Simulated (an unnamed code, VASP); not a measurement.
# Two plane-wave programs on In2SiS

```
In Si S
1.0
     3.69962    0.00000    0.00000
     0.00000    3.69962    0.00000
     0.00000    0.00000    7.93708
In Si S
2 1 1
Direct
  0.50000 0.50000 0.80191
  0.50000 0.50000 0.19809
  0.00000 0.00000 0.00000
  0.50000 0.50000 0.50000
```

Alike in both runs: functional PBE; k mesh 3 × 3 × 3; occupations gaussian, width 0.15 eV; no spin polarisation.

The unnamed code relaxed the structure, and its values are those at the end. VASP's run is a single point on that final structure, the one shown.

```csv
,VASP,unnamed code
version,VASP 6.6.1,unnamed code
potentials or method,"VASP PAW PBE potentials, release 64 (In_d, Si, S)","scalar-relativistic, plane waves, PAW"
plane-wave cutoff (eV),500,420
valence electrons in the cell,36,36
```

|  | VASP | unnamed code | unnamed code less VASP |
| --- | --- | --- | --- |
| gap on the k mesh at the Fermi level (eV) | none | none | - |
| pressure (GPa) | 0.1 | 0.2 | +0.07 |
| rms of the force components (eV/Å) | 0.013 | 0.009 | -0.0043 |

A gap of «none» marks a metal or a gap that the smearing closes. With one functional, cell and mesh, what is left measures potentials, basis and numerics.

The k mesh is coarse, so the values compare programs but aren't converged.

Time and hardware:

- unnamed code: 16 s of wall time on 1 thread of an Intel Xeon Platinum 8488C (Sapphire Rapids), started by `dft run input.yaml --threads 1 --pin off --max-ram 2560MiB --backend cpu --events-out ev --progress --plain --runs-dir out`.

Each time is that of a single run on a shared host, so it is rough. The unnamed code's time covers its whole relaxation, of 13 steps. The unnamed code was a development build.
